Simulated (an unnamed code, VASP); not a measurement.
Two plane-wave programs on ZrS2

```
CELL_PARAMETERS angstrom
3.69272 0.00000 0.00000
-1.84636 3.19799 0.00000
0.00000 0.00000 29.60000
ATOMIC_POSITIONS crystal
S 0.33333 0.66667 0.23698
S 0.66667 0.33333 0.33396
Zr 0.00000 0.00000 0.28547
```

Alike in both runs: functional r2SCAN; k mesh 12 × 12 × 1; occupations gaussian, width 0.03 eV; no spin polarisation.

The unnamed code relaxed the structure, and its values are those at the end. VASP's run is a single point on that final structure, the one shown.

|  | VASP | unnamed code |
| --- | --- | --- |
| version | VASP 6.6.1 | unnamed code |
| potentials or method | VASP PAW PBE potentials, release 64 (S, Zr_sv) | scalar-relativistic, plane waves, PAW |
| plane-wave cutoff (eV) | 440 | 500 |
| valence electrons in the cell | 24 | 24 |

The unnamed code gave:

- gap on the k mesh at the Fermi level (eV): 1.58
- least direct gap on the mesh (eV): 2.03

Which values does VASP return?

gap on the k mesh at the Fermi level (eV): 1.58; least direct gap on the mesh (eV): 2.04.

VASP's potentials were made for PBE, not for r2SCAN. The unnamed code's warnings: slab cell height set, structure snapped to symmetry.

Cost of the runs:

|  | unnamed code | VASP |
| --- | --- | --- |
| wall time | 23 s | not given |
| run on | 4 threads | 1 core |
| processor | Intel Xeon Platinum 8488C (Sapphire Rapids) | Intel Xeon 8259CL |
| launch command | `dft run input.yaml --threads 4 --pin off --max-ram 11264MiB --backend cpu --events-out ev --progress --plain --runs-dir out` | `mpirun -np 1 vasp_std > vasp.out` |

Each run was timed once on a shared host, so it is rough. The unnamed code's time covers its whole relaxation, of 5 steps. The unnamed code was a development build. These times show the scale of the cost.
